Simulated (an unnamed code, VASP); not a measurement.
Ga3I2 in VASP and in the unnamed code

The input INCAR:

```
SYSTEM = Ga3I2
PREC = Accurate
ENCUT = 600
EDIFF = 1E-6
ISMEAR = 0
SIGMA = 0.1
LREAL = .FALSE.
LASPH = .TRUE.
NELM = 60
ALGO = Normal
ISIF = 3
LWAVE = .FALSE.
LCHARG = .FALSE.
GGA = PE
IBRION = 2
NSW = 90
EDIFFG = -0.04
```

File KPOINTS:

```
Automatic mesh
0
G
  6 6 4
  0 0 0
```

Contents of POSCAR:

```
Ga3I2
1.0
    5.2141863012      0.0000000000      0.0000000000
   -2.6070931506      4.5156177969      0.0000000000
    0.0000000000      0.0000000000      6.2924765046
Ga I
3 2
Direct
    0.5000000000      0.0000000000      0.5000000000
    0.0000000000      0.5000000000      0.5000000000
    0.5000000000      0.5000000000      0.5000000000
    0.6666666667      0.3333333333      0.2080834653
    0.6666666667      0.3333333333      0.7919165347
```

Input for the unnamed code:

```yaml
crystal:
  lattice:
    - [5.2141863012, 0.0, 0.0]
    - [-2.6070931506, 4.5156177969, 0.0]
    - [0.0, 0.0, 6.2924765046]
  atoms:
    - { symbol: Ga, position: [0.5, 0.0, 0.5] }
    - { symbol: Ga, position: [0.0, 0.5, 0.5] }
    - { symbol: Ga, position: [0.5, 0.5, 0.5] }
    - { symbol: I, position: [0.6666666667, 0.3333333333, 0.2080834653] }
    - { symbol: I, position: [0.6666666667, 0.3333333333, 0.7919165347] }
basis:
  ecutwfc: 420
kpoints:
  mp_grid: { grid: [6, 6, 4] }
hamiltonian:
  xc: pbe
scf:
  occupations: { method: gaussian, width: 0.1 }
  lower_state_search: "off"
output:
  forces: true
  stress: true
  eigenvalues: true
relax:
  adjacent_minimum: "off"
  f_tol: 0.04
  max_steps: 70
  cell: { stress_tol: 0.4 }
```

Alike in both runs: task relaxation of cell and atoms; functional PBE; k mesh 6 × 6 × 4; occupations gaussian, width 0.1 eV; no spin polarisation.

```csv
,VASP,unnamed code
version,VASP 6.6.1,unnamed code
potentials or method,"VASP PAW PBE potentials, release 64 (Ga_d, I), cutoff 600 eV","scalar-relativistic, plane waves, PAW"
valence electrons in the cell,53,73
```

The unnamed code gave:

- gap on the k mesh at the Fermi level, each at its own relaxed structure (eV): none
- relaxed volume (Å³/atom): 45.55
- relaxed cell length with the largest relative difference (Å): 8.987

Problem. Estimate VASP's values.

Solution. gap on the k mesh at the Fermi level, each at its own relaxed structure (eV): none; relaxed volume (Å³/atom): 45.73; relaxed cell length with the largest relative difference (Å): 8.928.

A gap of «none» marks a metal or a gap that the smearing closes. VASP's potentials hold 53 valence electrons a cell and the unnamed code's 73, so a difference there can come from the potentials and not from the codes.

Spin-orbit coupling is off throughout. Noted on VASP's run: the volume moved by over 15 %.

Time and hardware:

|  | VASP | unnamed code |
| --- | --- | --- |
| wall time | not given | 109 s |
| run on | 1 core | 1 thread |
| processor | Intel Xeon 6975P-C (Granite Rapids) | Intel Xeon 6975P-C (Granite Rapids) |
| launch command | `mpirun -np 1 vasp_std > vasp.out` | `dft run input.yaml --threads 1 --pin off --max-ram 2560MiB --backend cpu --events-out ev --progress --plain --runs-dir out` |

Each run was timed once on a shared host, so it is rough. The unnamed code's time covers its whole relaxation, of 13 steps. The unnamed code was a development build.
